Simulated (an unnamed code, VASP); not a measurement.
Si4PI in VASP and in the unnamed code

The input INCAR:

```
SYSTEM = Si4PI
PREC = Accurate ; ENCUT = 600
EDIFF = 1E-6 ; ISMEAR = 0
SIGMA = 0.1 ; LREAL = .False.
LASPH = .True. ; NELM = 100
ALGO = Normal ; ISIF = 3
LWAVE = .False. ; LCHARG = .False.
GGA = PE ; IBRION = 2
NSW = 100 ; EDIFFG = -0.01
```

File KPOINTS:

```
Automatic mesh
0
Gamma
  12 12 4
  0 0 0
```

The input POSCAR:

```
Si4PI
1.0
    3.4900991681      0.0000000000      0.0000000000
    0.0000000000      3.4900991681      0.0000000000
    0.0000000000      0.0000000000     10.1812117573
Si P I
4 1 1
Direct
    0.5000000000      0.0000000000      0.8079151147
    0.0000000000      0.5000000000      0.1920848853
    0.5000000000      0.0000000000      0.1920848853
    0.0000000000      0.5000000000      0.8079151147
    0.0000000000      0.0000000000      0.0000000000
    0.5000000000      0.5000000000      0.5000000000
```

Input for the unnamed code:

```yaml
crystal:
  lattice:
    - [3.4900991681, 0.0, 0.0]
    - [0.0, 3.4900991681, 0.0]
    - [0.0, 0.0, 10.1812117573]
  atoms:
    - { symbol: Si, position: [0.5, 0.0, 0.8079151147] }
    - { symbol: Si, position: [0.0, 0.5, 0.1920848853] }
    - { symbol: Si, position: [0.5, 0.0, 0.1920848853] }
    - { symbol: Si, position: [0.0, 0.5, 0.8079151147] }
    - { symbol: P, position: [0.0, 0.0, 0.0] }
    - { symbol: I, position: [0.5, 0.5, 0.5] }
basis:
  ecutwfc: 420
kpoints:
  mp_grid: { grid: [12, 12, 4] }
hamiltonian:
  xc: pbe
scf:
  occupations: { method: gaussian, width: 0.1 }
output:
  forces: true
  stress: true
  eigenvalues: true
relax:
  adjacent_minimum: "off"
  f_tol: 0.01
  max_steps: 80
  cell: { stress_tol: 0.05 }
```

Change from the starting cell: species swapped into the Na4TeSe type (P4/mmm, No. 123).

Alike in both runs: task relaxation of cell and atoms; functional PBE; k mesh 12 × 12 × 4; occupations gaussian, width 0.1 eV; no spin polarisation.

```csv
,VASP,unnamed code
version,VASP 6.6.1,unnamed code
potentials or method,"VASP PAW PBE potentials, release 64 (Si, P, I)","scalar-relativistic, plane waves, PAW"
plane-wave cutoff (eV),600,420
valence electrons in the cell,28,38
```

|  | VASP | unnamed code | unnamed code less VASP |
| --- | --- | --- | --- |
| gap on the k mesh at the Fermi level, each at its own relaxed structure (eV) | none | none | - |
| relaxed volume (Å³/atom) | 20.19 | 20.21 | +0.024 |
| relaxed length of the cell vector where the two differ most in proportion (Å) | 9.880 | 9.889 | +0.0091 |

A gap of «none» marks a metal or a gap that the smearing closes. VASP's potentials hold 28 valence electrons a cell and the unnamed code's 38, so a difference there can come from the potentials and not from the codes.

Neither program's run includes spin-orbit coupling.

Time and hardware:

|  | VASP | unnamed code |
| --- | --- | --- |
| wall time | not given | 248 s |
| run on | 1 core | 1 thread |
| processor | virtual AMD Turin | Arm Neoverse N1 |
| launch command | `mpirun -np 1 vasp_std > vasp.out` | `dft run input.yaml --threads 1 --pin off --max-ram 2560MiB --backend cpu --events-out ev --progress --plain --runs-dir out` |

Each run was timed once on a shared host, so it is rough. The unnamed code's time covers its whole relaxation, of 7 steps. The unnamed code was a development build. These times show the scale of the cost.
